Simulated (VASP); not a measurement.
Set up this calculation in VASP 6.6.1, as the native input.

- Task: single point
- Functional: PBE
- Dispersion: D3(BJ)
- Potentials or basis: VASP PAW PBE potentials, release 64 (C)
- Cutoff: 520 eV
- k mesh: 15 × 15 × 1
- Occupations: gaussian, width 0.1 eV
- Spin: no spin polarisation
- Dipole correction: yes
- Further INCAR settings: ALGO = Normal; EDIFF = 1e-06; NBANDS = 16; NELMDL = -8

The structure of C lies in POSCAR:

```
C
1.0
    2.4657005714      0.0000000000      0.0000000000
   -1.2328502857      2.1353593330      0.0000000000
    0.0000000000      0.0000000000     17.5000000000
C
4
Direct
    0.3333333333      0.6666666667      0.2571428571
    0.6666666667      0.3333333333      0.2571428571
    0.3333333333      1.1666666667      0.4462857143
    0.6666666667      0.8333333333      0.4462857143
```

One way to write it, as run:

INCAR

```
PREC     = Accurate       # precision mode
ENCUT    = 520            # plane-wave cutoff, eV
EDIFF    = 1E-6           # SCF threshold, eV
ISMEAR   = 0              # smearing method
SIGMA    = 0.1            # smearing width, eV
LREAL    = F              # projectors in reciprocal space
LASPH    = T              # aspherical terms in the spheres
NELM     = 120            # most SCF steps
ALGO     = Normal         # electronic algorithm
ISIF     = 2              # what is computed and relaxed
LWAVE    = F              # write WAVECAR
LCHARG   = F              # write CHGCAR
LDIPOL   = T            
IDIPOL   = 3            
DIPOL    = 0.5 0.5 0.352
GGA      = PE             # functional
IVDW     = 12             # dispersion correction
NBANDS   = 16             # bands
GGA_COMPAT= F            
NELMDL   = -8
```

KPOINTS

```
Automatic mesh
0
Gamma
  15 15 1
```

Potentials or basis: VASP PAW PBE potentials, release 64 (C).

Command:

```bash
$ cat potpaw_PBE.64/C/POTCAR > POTCAR
$ mpirun -np 1 vasp_std > vasp.out
```

Results of the run:

The largest force is 0.020 eV/Å and the dispersion energy per atom is -0.121 eV.

Run time: 4.5 min on 1 thread of Intel Xeon 8481C, on a shared host, peak memory 0.24 GiB.
